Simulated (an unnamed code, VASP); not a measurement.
# TiC: VASP beside the unnamed code

```
Ti C
1.0
     0.00000    2.16572    2.16572
     2.16572    0.00000    2.16572
     2.16572    2.16572    0.00000
Ti C
1 1
Cartesian
  0.0000 0.0000 0.0000
  2.1657 2.1657 2.1657
```

Alike in both runs: task relaxation of cell and atoms; functional r2SCAN; k mesh 14 × 14 × 14; occupations gaussian, width 0.1 eV; no spin polarisation.

|  | VASP | unnamed code |
| --- | --- | --- |
| version | VASP 6.6.1 | unnamed code |
| potentials or method | VASP PAW PBE potentials, release 64 (Ti_sv, C) | scalar-relativistic, plane waves, PAW |
| plane-wave cutoff (eV) | 600 | 500 |
| valence electrons in the cell | 16 | 16 |

|  | VASP | unnamed code | unnamed code less VASP |
| --- | --- | --- | --- |
| gap on the k mesh at the Fermi level, each at its own relaxed structure (eV) | none | none | - |
| relaxed volume (Å³/atom) | 10.17 | 10.14 | -0.029 |
| relaxed length of the cell vector where the two differ most in proportion (Å) | 3.064 | 3.061 | -0.0029 |

VASP's potentials were made for PBE, not for r2SCAN. A gap of «none» marks a metal or a gap that the smearing closes.

Cost of the runs:

- unnamed code: 3.2 s of wall time on 4 threads of an Arm Neoverse V2, started by `dft run input.yaml --threads 4 --pin off --max-ram 10240MiB --backend cpu --events-out ev --progress --plain --runs-dir out`.

Each run was timed once on a host shared with other jobs, which can slow it. The unnamed code's time covers its whole relaxation, of 4 steps. The unnamed code was a development build. These times show the scale of the cost.
